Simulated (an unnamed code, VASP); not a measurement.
# Ca in VASP and in the unnamed code

INCAR

```
SYSTEM = Ca
PREC = Accurate ; ENCUT = 530
EDIFF = 1E-6 ; ISMEAR = 0
SIGMA = 0.1 ; LREAL = .FALSE.
LASPH = .TRUE. ; NELM = 300
ALGO = All ; ISIF = 2
LWAVE = .FALSE. ; LCHARG = .TRUE.
GGA = PE ; LVHAR = .TRUE.
NBANDS = 28 ; GGA_COMPAT = .FALSE.
ISEARCH = 1 ; KPAR = 4
```

KPOINTS

```
Automatic mesh
0
G
  12 12 4
  0 0 0
```

Contents of POSCAR:

```
Ca
1.0
    4.1506438801      0.0000000000      0.0000000000
   -2.0753219400      3.5945630422      0.0000000000
    0.0000000000      0.0000000000     13.1112374613
Ca
4
Direct
    0.0000000000      0.0000000000      0.0164834171
    0.3333333300      0.6666666700      0.2500000000
    0.0000000000      0.0000000000      0.4835165829
    0.6666666700      0.3333333300      0.7500000000
```

Input for the unnamed code:

```yaml
crystal:
  lattice:
    - [4.1506438801, 0.0, 0.0]
    - [-2.07532194, 3.5945630422, 0.0]
    - [0.0, 0.0, 13.1112374613]
  atoms:
    - { symbol: Ca, position: [0.0, 0.0, 0.0164834171] }
    - { symbol: Ca, position: [0.33333333, 0.66666667, 0.25] }
    - { symbol: Ca, position: [0.0, 0.0, 0.4835165829] }
    - { symbol: Ca, position: [0.66666667, 0.33333333, 0.75] }
basis:
  ecutwfc: 420
kpoints:
  mp_grid: { grid: [12, 12, 4] }
hamiltonian:
  xc: pbe
scf:
  occupations: { method: gaussian, width: 0.1 }
output:
  forces: true
  stress: true
  eigenvalues: true
```

Alike in both runs: task single point; functional PBE; k mesh 12 × 12 × 4; occupations gaussian, width 0.1 eV; no spin polarisation.

|  | VASP | unnamed code |
| --- | --- | --- |
| version | VASP 6.6.1 | unnamed code |
| potentials or method | VASP PAW PBE potentials, release 64 (Ca_sv) | scalar-relativistic, plane waves, PAW |
| plane-wave cutoff (eV) | 530 | 420 |
| valence electrons in the cell | 40 | 40 |

The unnamed code gave:

| Quantity | Value |
| --- | --- |
| gap on the k mesh at the Fermi level (eV) | none |
| pressure (GPa) | -1.8 |
| traceless stress, the component that is largest in VASP (GPa) | 0.64 |
| rms of the force components (eV/Å) | 0.122 |

Which values does VASP return?

gap on the k mesh at the Fermi level (eV): none; pressure (GPa): -1.8; traceless stress, the component that is largest in VASP (GPa): 0.64; rms of the force components (eV/Å): 0.123.

Atom by atom the forces differ by 0.000 eV/Å (rms over components). A gap of «none» marks a metal or a gap that the smearing closes. With one functional, cell and mesh, what is left measures potentials, basis and numerics.
